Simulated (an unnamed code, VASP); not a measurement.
## One calculation of Ca3Sn3N2, two programs

File INCAR:

```
SYSTEM = Ca3Sn3N2
PREC = Accurate
ENCUT = 600
EDIFF = 1E-7
ISMEAR = 0
SIGMA = 0.2
LREAL = .False.
LASPH = .True.
NELM = 60
ALGO = Normal
ISIF = 3
LWAVE = .False.
LCHARG = .False.
GGA = PE
IBRION = 2
NSW = 36
EDIFFG = -0.08
```

File KPOINTS:

```
regular mesh
0
Gamma
  3 3 4
  0 0 0
```

File POSCAR:

```
Ca3Sn3N2
1.0
    6.8288418500      0.0000000000      0.0000000000
   -3.4144209300      5.9139505200      0.0000000000
    0.0000000000      0.0000000000      4.5403261100
Ca Sn N
3 3 2
Direct
    0.3333333300      0.6666666700      0.5000000000
    0.6666666700      0.3333333300      0.5000000000
    0.0000000000      0.0000000000      0.0000000000
    0.5000000000      0.0000000000      0.5000000000
    0.0000000000      0.5000000000      0.5000000000
    0.5000000000      0.5000000000      0.5000000000
    0.3333333300      0.6666666700      0.0000000000
    0.6666666700      0.3333333300      0.0000000000
```

Input for the unnamed code:

```yaml
crystal:
  lattice:
    - [6.82884185, 0.0, 0.0]
    - [-3.41442093, 5.91395052, 0.0]
    - [0.0, 0.0, 4.54032611]
  atoms:
    - { symbol: Ca, position: [0.33333333, 0.66666667, 0.5] }
    - { symbol: Ca, position: [0.66666667, 0.33333333, 0.5] }
    - { symbol: Ca, position: [0.0, 0.0, 0.0] }
    - { symbol: Sn, position: [0.5, 0.0, 0.5] }
    - { symbol: Sn, position: [0.0, 0.5, 0.5] }
    - { symbol: Sn, position: [0.5, 0.5, 0.5] }
    - { symbol: "N", position: [0.33333333, 0.66666667, 0.0] }
    - { symbol: "N", position: [0.66666667, 0.33333333, 0.0] }
basis:
  ecutwfc: 420
kpoints:
  mp_grid: { grid: [3, 3, 4] }
hamiltonian:
  xc: pbe
scf:
  occupations: { method: gaussian, width: 0.2 }
  lower_state_search: "off"
output:
  forces: true
  stress: true
  eigenvalues: true
relax:
  adjacent_minimum: "off"
  f_tol: 0.08
  max_steps: 16
  cell: { stress_tol: 0.8 }
```

Alike in both runs: task relaxation of cell and atoms; functional PBE; k mesh 3 × 3 × 4; occupations gaussian, width 0.2 eV; no spin polarisation.

```csv
,VASP,unnamed code
version,VASP 6.6.1,unnamed code
potentials or method,"VASP PAW PBE potentials, release 64 (Ca_sv, Sn_d, N), cutoff 600 eV","scalar-relativistic, plane waves, PAW"
valence electrons in the cell,82,82
```

```csv
,VASP,unnamed code,unnamed code less VASP
"gap on the k mesh at the Fermi level, each at its own relaxed structure (eV)",none,none,-
relaxed volume (Å³/atom),43.89,47.60,+3.717
relaxed cell length with the largest relative difference (Å),9.830,10.280,+0.4504
```

A gap of «none» marks a metal or a gap that the smearing closes. One of these differences is far larger than is usual between the two programs; its cause wasn't traced.

Noted on VASP's run: the volume moved by over 15 %.

Cost of the runs:

- unnamed code: 52 s of wall time on 1 thread of an Intel Xeon 6975P-C (Granite Rapids), started by `dft run input.yaml --threads 1 --pin off --max-ram 2560MiB --backend cpu --events-out ev --progress --plain --runs-dir out`.

Each run was timed once on a host shared with other jobs, which can slow it. The unnamed code's time covers its whole relaxation, of 14 steps. The unnamed code was a development build. These times show the scale of the cost.
